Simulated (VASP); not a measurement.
# Mo2N in VASP: a series of runs, part 2 of 2

VASP 6.6.1. Earlier steps stand in the parts before.

### Step 3. Single point, PBE+D3(BJ) (layers slid over each other)

INCAR reads:

```
SYSTEM = Mo2N
ALGO     = Normal         ! electronic algorithm
DIPOL    = 0.5 0.5 0.403
EDIFF    = 1E-6           ! SCF threshold, eV
ENCUT    = 520            ! plane-wave cutoff, eV
GGA      = PE             ! functional
GGA_COMPAT= .FALSE.      
IDIPOL   = 3            
ISIF     = 2              ! what is computed and relaxed
ISMEAR   = 0              ! smearing method
IVDW     = 12             ! dispersion correction
LASPH    = .TRUE.         ! aspherical terms in the spheres
LCHARG   = .FALSE.        ! write CHGCAR
LDIPOL   = .TRUE.       
LREAL    = .FALSE.        ! projectors in reciprocal space
LWAVE    = .FALSE.        ! write WAVECAR
NBANDS   = 42             ! bands
NELM     = 120            ! most SCF steps
NELMDL   = -8           
PREC     = Accurate       ! precision mode
SIGMA    = 0.1            ! smearing width, eV
```

KPOINTS reads:

```
k-points
0
G
  12 12 1
  0 0 0
```

POSCAR reads:

```
Mo2N
1.0
    2.7716718096      0.0000000000      0.0000000000
   -1.3858359048      2.4003381981      0.0000000000
    0.0000000000      0.0000000000     23.1417472120
Mo N
4 2
Direct
    0.3333333333      0.6666666667      0.3163492168
    0.6666666667      0.3333333333      0.1944537704
    0.5000000000      1.3333333333      0.6110924591
    0.8333333333      1.0000000000      0.4891970128
    0.0000000000      0.0000000000      0.2554014936
    0.1666666667      0.6666666667      0.5501447359
```

Potentials or basis: VASP PAW PBE potentials, release 64 (Mo_sv, N).

Run with:

```
cat potpaw_PBE.64/Mo_sv/POTCAR potpaw_PBE.64/N/POTCAR > POTCAR
mpirun -np 1 vasp_std > vasp.out
```

OUTCAR:

```text
SYSTEM = Mo2N
   EDIFF = 1E-6
   ENCUT = 520
   GGA = PE
   ISIF = 2
   ISMEAR = 0
   IVDW = 12
   LASPH = .TRUE.
   LREAL = .FALSE.
   NELM = 120
   NELMDL = -8
   PREC = Accurate
 IVDW          = 12

 ion  position               nearest neighbor table
   1  0.333  0.667  0.316-   5 2.13   5 2.13   5 2.13   2 3.24   2 3.24   2 3.24
   2  0.667  0.333  0.194-   5 2.13   5 2.13   5 2.13   1 3.24   1 3.24   1 3.24
   3  0.500  0.333  0.611-   6 2.13   6 2.13   6 2.13   4 3.24   4 3.24   4 3.24
   4  0.833  0.000  0.489-   6 2.13   6 2.13   6 2.13   3 3.24   3 3.24   3 3.24
   5  0.000  0.000  0.255-   2 2.13   1 2.13   2 2.13   1 2.13   2 2.13   1 2.13
   6  0.167  0.667  0.550-   4 2.13   4 2.13   4 2.13   3 2.13   3 2.13   3 2.13

  LATTYP: Found a hexagonal cell.
 ALAT       =     2.7716718096
 C/A-ratio  =     8.3493821786

  Lattice vectors:

 A1 = (   2.7716718096,   0.0000000000,   0.0000000000)
 A2 = (  -1.3858359048,   2.4003381981,   0.0000000000)
 A3 = (   0.0000000000,   0.0000000000,  23.1417472120)

Analysis of symmetry for initial positions (statically):
=====================================================================
 Subroutine PRICEL returns:
 Original cell was already a primitive cell.

 Routine SETGRP: Setting up the symmetry group for a
 hexagonal supercell.

 Subroutine GETGRP returns: Found  2 space group operations
 (whereof  1 operations were pure point group operations)
 out of a pool of 24 trial point group operations.

The static configuration has the point symmetry C_1 .
 The point group associated with its full space group is S_2 .

Analysis of symmetry for dynamics (positions and initial velocities):
=====================================================================
 Subroutine PRICEL returns:
 Original cell was already a primitive cell.

 Routine SETGRP: Setting up the symmetry group for a
 hexagonal supercell.

 Subroutine GETGRP returns: Found  2 space group operations
 (whereof  1 operations were pure point group operations)
 out of a pool of 24 trial point group operations.

The dynamic configuration has the point symmetry C_1 .
 The point group associated with its full space group is S_2 .

 Subroutine INISYM returns: Found  2 space group operations
 (whereof  1 operations are pure point group operations),
 and found     1 'primitive' translations

----------------------------------------------------------------------------------------

                                     Primitive cell

  volume of cell :     153.9609

  direct lattice vectors                    reciprocal lattice vectors
     2.771671810  0.000000000  0.000000000     0.360793077  0.208303980  0.000000000
    -1.385835905  2.400338198  0.000000000     0.000000000  0.416607960  0.000000000
     0.000000000  0.000000000 23.141747212     0.000000000  0.000000000  0.043211949

  length of vectors
     2.771671810  2.771671810 23.141747212     0.416607960  0.416607960  0.043211949

  position of ions in fractional coordinates (direct lattice)
     0.333333333  0.666666667  0.316349217
     0.666666667  0.333333333  0.194453770
     0.500000000  0.333333333  0.611092459
     0.833333333  0.000000000  0.489197013
     0.000000000  0.000000000  0.255401494
     0.166666667  0.666666667  0.550144736
[... 64 lines left out ...]
   number of dos      NEDOS =    301   number of ions     NIONS =      6
   total plane-waves  NPLWV = 103680
   dimension x,y,z NGX =    24 NGY =   24 NGZ =  180
   dimension x,y,z NGXF=    48 NGYF=   48 NGZF=  360
   ions per type =               4   2
   NGX,Y,Z   is equivalent  to a cutoff of  14.40, 14.40, 12.93 a.u.
   NGXF,Y,Z  is equivalent  to a cutoff of  28.79, 28.79, 25.86 a.u.
 SYSTEM =  Mo2N
   PREC   = accura    normal or accurate (medium, high low for compatibility)
   ISTART =      0    job   : 0-new  1-cont  2-samecut
   ICHARG =      2    charge: 1-file 2-atom 10-const
   ISPIN  =      1    spin polarized calculation?
   LNONCOLLINEAR =      F non collinear calculations
   LSORBIT =      F    spin-orbit coupling
   LASPH  =      T    aspherical Exc in radial PAW
   ENCUT  =  520.0 eV  38.22 Ry    6.18 a.u.   5.15  5.15 43.03*2*pi/ulx,y,z
   NELM   =    120;   NELMIN=  2; NELMDL= -8     # of ELM steps
   EDIFF  = 0.1E-05   stopping-criterion for ELM
   LREAL  =      F    real-space projection
   EDIFFG = 0.1E-04   stopping-criterion for IOM
   NSW    =      0    number of steps for IOM
   IBRION =     -1    ionic relax: 0-MD 1-quasi-New 2-CG
   NFREE  =      0    steps in history (QN), initial steepest desc. (CG)
   ISIF   =      2    stress and relaxation
   ISYM   =      2    0-nonsym 1-usesym 2-fastsym
   POTIM  = 0.5000    time-step for ionic-motion
   TEBEG  =    0.0;   TEEND  =   0.0 temperature during run
   PSTRESS=    0.0 pullay stress
   NELECT =      66.0000    total number of electrons
   NUPDOWN=      -1.0000    fix difference up-down
   EMIN   =  10.00;   EMAX   =-10.00  energy-range for DOS
   EFERMI =   0.00;   METHOD = LEGACY
   ISMEAR =     0;   SIGMA  =   0.10  broadening in eV -4-tet -1-fermi 0-gaus
   EFERMI_NEDOS =   21; number of points for ismear=-14 and -15
   IALGO  =     38    algorithm
   IMIX   =      4    mixing-type and parameters
     AMIX     =   0.40;   BMIX     =  1.00
     AMIX_MAG =   1.60;   BMIX_MAG =  1.00
  volume/ion in A,a.u.               =      25.66       173.16
  Fermi-wavevector in a.u.,A,eV,Ry     =   1.234391  2.332660 20.731478  1.523721
  Thomas-Fermi vector in A             =   2.369083
   LORBIT       =      0    0 simple, 1 ext, 2 COOP (PROOUT), +10 PAW based schemes
   GGA     = PE    functional components
   LHFCALC =     F    Hartree Fock is set to
   AEXX    =    0.0000 exact exchange contribution
   IVDW    =    12    specifies the selected vdW correction
   LEPSILON=     F    determine dielectric tensor
   LRPA    =     F    only Hartree local field effects (RPA)
 non-spin polarized calculation
 Gauss-broadening in eV      SIGMA  =   0.10
  energy-cutoff  :      520.00
  volume of cell :      153.96
 maximum number of plane-waves:      4165
 NGX is ok and might be reduce to    24
   NGX = 11   NGY = 11   NGZ = 87

 dipolmoment           0.000000      0.000000      0.000000 electrons x Angstroem

 number of electron      65.9999995 magnetization

 dipolmoment           0.000000      0.000000     -0.000000 electrons x Angstroem

 Free energy of the ion-electron system (eV)
  ---------------------------------------------------
  ext. energy  EPLUGINS =         0.00000000
  ---------------------------------------------------
  free energy    TOTEN  =       -56.56752064 eV

  energy without entropy =      -56.54621973  energy(sigma->0) =      -56.55687019

 E-fermi :   3.3534     XC(G=0):  -7.4992

 val. band max:        3.3529568813   @ k =  -0.0833   0.5000   0.0000
 cond. band min:       3.3560181679   @ k =   0.0833   0.4167   0.0000
 fundamental gap:      0.0030612867
 Fermi energy:         3.3534301307

 k-point     1 :       0.0000    0.0000    0.0000
  band No.  band energies     occupation
      1     -58.1900      2.00000
      2     -58.1899      2.00000
      3     -58.1567      2.00000
      4     -58.1566      2.00000
      5     -32.6394      2.00000
      6     -32.6360      2.00000
[... 1069 lines left out ...]
     41       5.1325      0.00000
     42       5.6200      0.00000

 [... further k-points ...]

------------------------ aborting loop because EDIFF is reached ----------------------------------------

 vacuum level on the upper side and lower side of the slab       (xc-potential included)        -0.195        -0.195

 Edisp (eV)   -2.33958

 E8    (eV) :    -1.0584

  FORCE on cell =-STRESS in cart. coord.  units (eV):
  Direction    XX          YY          ZZ          XY          YZ          ZX
  --------------------------------------------------------------------------------------
  -------------------------------------------------------------------------------------
  Total       0.46642     0.48242    -3.95549     0.12201     0.09862     0.10416
  in kB       4.85377     5.02025   -41.16240     1.26968     1.02631     1.08390
  external pressure =      -10.43 kB  Pullay stress =        0.00 kB

 VOLUME and BASIS-vectors are now :
 -----------------------------------------------------------------------------
  energy-cutoff  :      520.00
  volume of cell :      153.96
      direct lattice vectors                 reciprocal lattice vectors
     2.771671810  0.000000000  0.000000000     0.360793077  0.208303980  0.000000000
    -1.385835905  2.400338198  0.000000000     0.000000000  0.416607960  0.000000000
     0.000000000  0.000000000 23.141747212     0.000000000  0.000000000  0.043211949

 POSITION                                       TOTAL-FORCE (eV/Angst)
 -----------------------------------------------------------------------------------
     -0.00000      1.60023      7.32087        -0.037613     -0.011081      0.924842
      1.38584      0.80011      4.50000         0.001170     -0.000405     -0.003093
      0.92389      0.80011     14.14175        -0.001170      0.000405      0.003093
      2.30973      0.00000     11.32087         0.037613      0.011081     -0.924842
      0.00000      0.00000      5.91044         0.005125     -0.007394      0.028904
     -0.46195      1.60023     12.73131        -0.005125      0.007394     -0.028904
 -----------------------------------------------------------------------------------
    total drift:                                0.000000      0.000000     -0.000009

  FREE ENERGIE OF THE ION-ELECTRON SYSTEM (eV)
  ---------------------------------------------------
  free  energy   TOTEN  =       -58.9070973927 eV

  energy  without entropy=      -58.8857964894  energy(sigma->0) =      -58.89644694

 vacuum level on the upper side and lower side of the slab         8.331         8.331
```

Run time: 15 min. Hardware: 1 thread of Oxide Virtual Turin-like, shared host; peak memory 0.52 GiB.

What came out:

* Free energy: -58.9071 eV
* Largest force: 0.926 eV/Å
* Band gap on the k mesh: zero (bands 33 and 34 overlap by 1.62 eV)
* Dispersion energy per atom: -0.390 eV

Forces on the atoms (eV/Å):
```
Mo  -0.038 -0.011  0.925
Mo   0.001  0.000 -0.003
Mo  -0.001  0.000  0.003
Mo   0.038  0.011 -0.925
N    0.005 -0.007  0.029
N   -0.005  0.007 -0.029
```

Levels at points of the mesh, in eV from the Fermi level:
| k point | band 28 | band 29 | band 30 | band 31 | band 32 | band 33 | band 34 | band 35 | band 36 | band 37 |
| --- | --- | --- | --- | --- | --- | --- | --- | --- | --- | --- |
| (0.00, 0.00, 0.00) | -1.16 | -1.16 | -1.16 | -1.16 | -0.95 | -0.95 | -0.59 | -0.55 | 0.46 | 0.47 |
| (0.50, 0.00, 0.00) | -2.02 | -0.82 | -0.80 | 0.32 | 0.36 | 1.02 | 1.06 | 1.12 | 1.18 | 2.31 |
| (0.00, 0.50, 0.00) | -2.00 | -0.88 | -0.72 | 0.29 | 0.43 | 1.03 | 1.05 | 1.05 | 1.20 | 2.17 |
| (0.50, 0.50, 0.00) | -2.00 | -0.93 | -0.64 | 0.28 | 0.54 | 0.87 | 1.02 | 1.06 | 1.25 | 2.08 |

Caveat: the cell differs from its parent crystal (layers slid over each other).

The gap in the log of VASP goes by the Fermi energy; the results here count the filled bands.